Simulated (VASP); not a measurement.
A run of VASP 6.6.1 is set up as follows.

File INCAR:

```
SYSTEM = Pd
PREC = Accurate ; ENCUT = 500
EDIFF = 1E-7 ; ISMEAR = -1
SIGMA = 0.1 ; LREAL = .False.
LASPH = .True. ; NELM = 120
ALGO = Normal ; ISIF = 3
LWAVE = .False. ; LCHARG = .False.
GGA = RE ; IBRION = 2
NSW = 80 ; EDIFFG = -0.01
GGA_COMPAT = .False. ; NELMIN = 4
```

KPOINTS

```
regular mesh
0
Gamma
  10 10 10
  0 0 0
```

Contents of POSCAR:

```
Pd
1.0
    0.0000000000      2.7082278367      2.7082278367
    2.7082278367      0.0000000000      2.7082278367
    2.7082278367      2.7082278367      0.0000000000
Pd
2
Direct
    0.1250000000      0.1250000000      0.1250000000
    0.8750000000      0.8750000000      0.8750000000
```

Potentials or basis: VASP PAW PBE potentials, release 64 (Pd).

Command:

```console
$ cat potpaw_PBE.64/Pd/POTCAR > POTCAR
$ mpirun -np 1 vasp_std > vasp.out
```

Problem. What does it give for the relaxed volume?

Solution. 25.17 Å³/atom.

Problem. Estimate the relaxed cell.

Solution. a = 4.145 Å, b = 4.145 Å, c = 4.145 Å, α = 60.00°, β = 60.00°, γ = 60.00°.

Final structure:
```
CELL_PARAMETERS angstrom
0.00000 2.93072 2.93072
2.93072 0.00000 2.93072
2.93072 2.93072 0.00000
ATOMIC_POSITIONS crystal
Pd 0.12500 0.12500 0.12500
Pd 0.87500 0.87500 0.87500
```

Caveat: the volume moved by over 15 % at a fixed basis, so the end points are rough; the PAW data sets were made with another functional, which shifts forces and pressure a little.

The revPBE cell relaxation behind this (2 atoms in its input) took 2.7 min (wall time) on one MPI rank of Intel Xeon 8481C. The host was shared, so the time is rough.
